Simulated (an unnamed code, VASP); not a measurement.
# One calculation of KCl, two programs

File INCAR:

```
SYSTEM = KCl
PREC = Accurate
ENCUT = 520
EDIFF = 1E-7
ISMEAR = 0
SIGMA = 0.05
LREAL = .False.
LASPH = .True.
NELM = 100
ALGO = Normal
ISIF = 2
LWAVE = .False.
LCHARG = .True.
GGA = PS
LELF = .True.
LVHAR = .True.
NBANDS = 24
```

File KPOINTS:

```
regular mesh
0
Gamma
  6 6 6
  0 0 0
```

The input POSCAR:

```
KCl
1.0
    0.0000000000     -3.1207041401     -3.1207041401
   -3.1207041401      0.0000000000     -3.1207041401
    3.1207041401      3.1207041401     -6.2414082803
K Cl
2 2
Direct
    0.4541649412      0.5824136927      0.4918648831
    0.0946457603      0.9013160735     -0.0081351169
    0.7230829979      0.7589723340      0.7589723340
    0.2230829979      0.2589723340      0.2589723340
```

Input for the unnamed code:

```yaml
crystal:
  lattice:
    - [0.0, -3.1207041401, -3.1207041401]
    - [-3.1207041401, 0.0, -3.1207041401]
    - [3.1207041401, 3.1207041401, -6.2414082803]
  atoms:
    - { symbol: K, position: [0.4541649412, 0.5824136927, 0.4918648831] }
    - { symbol: K, position: [0.0946457603, 0.9013160735, -0.0081351169] }
    - { symbol: Cl, position: [0.7230829979, 0.758972334, 0.758972334] }
    - { symbol: Cl, position: [0.2230829979, 0.258972334, 0.258972334] }
basis:
  ecutwfc: 420
kpoints:
  mp_grid: { grid: [6, 6, 6] }
hamiltonian:
  xc: pbesol
scf:
  occupations: { method: gaussian, width: 0.05 }
output:
  forces: true
  stress: true
  eigenvalues: true
```

Change from the starting cell: mode 4 frozen in at -0.363 Å and mode 9 at -0.112 Å (largest displacements).

Alike in both runs: task single point; functional PBEsol; k mesh 6 × 6 × 6; occupations gaussian, width 0.05 eV; no spin polarisation.

|  | VASP | unnamed code |
| --- | --- | --- |
| version | VASP 6.6.1 | unnamed code |
| potentials or method | VASP PAW PBE potentials, release 64 (K_sv, Cl) | scalar-relativistic, plane waves, PAW |
| plane-wave cutoff (eV) | 520 | 420 |
| valence electrons in the cell | 32 | 32 |

|  | VASP | unnamed code | unnamed code less VASP |
| --- | --- | --- | --- |
| gap on the k mesh at the Fermi level (eV) | 5.12 | 5.12 | +0.004 |
| least direct gap on the mesh (eV) | 5.12 | 5.12 | +0.004 |
| pressure (GPa) | 1.5 | 1.4 | -0.07 |
| traceless stress, the component that is largest in VASP (GPa) | -1.53 | -1.50 | +0.031 |
| rms of the force components (eV/Å) | 0.410 | 0.401 | -0.0084 |

VASP's potentials were made for PBE, not for PBEsol. Atom by atom the forces differ by 0.008 eV/Å (rms over components).

Cost of the runs:

|  | unnamed code | VASP |
| --- | --- | --- |
| wall time | 11 s | not given |
| run on | 1 thread | 1 core |
| processor | Intel Xeon 6975P-C (Granite Rapids) | Intel Xeon 6975P-C (Granite Rapids) |
| launch command | `dft run input.yaml --threads 1 --pin off --max-ram 2048MiB --backend cpu --events-out ev --progress --plain --runs-dir out` | `mpirun -np 1 vasp_std > vasp.out` |

Each time is that of a single run on a host shared with other jobs, which can slow it. A run may also have computed things that aren't shown. The unnamed code was a development build. These times show the scale of the cost.
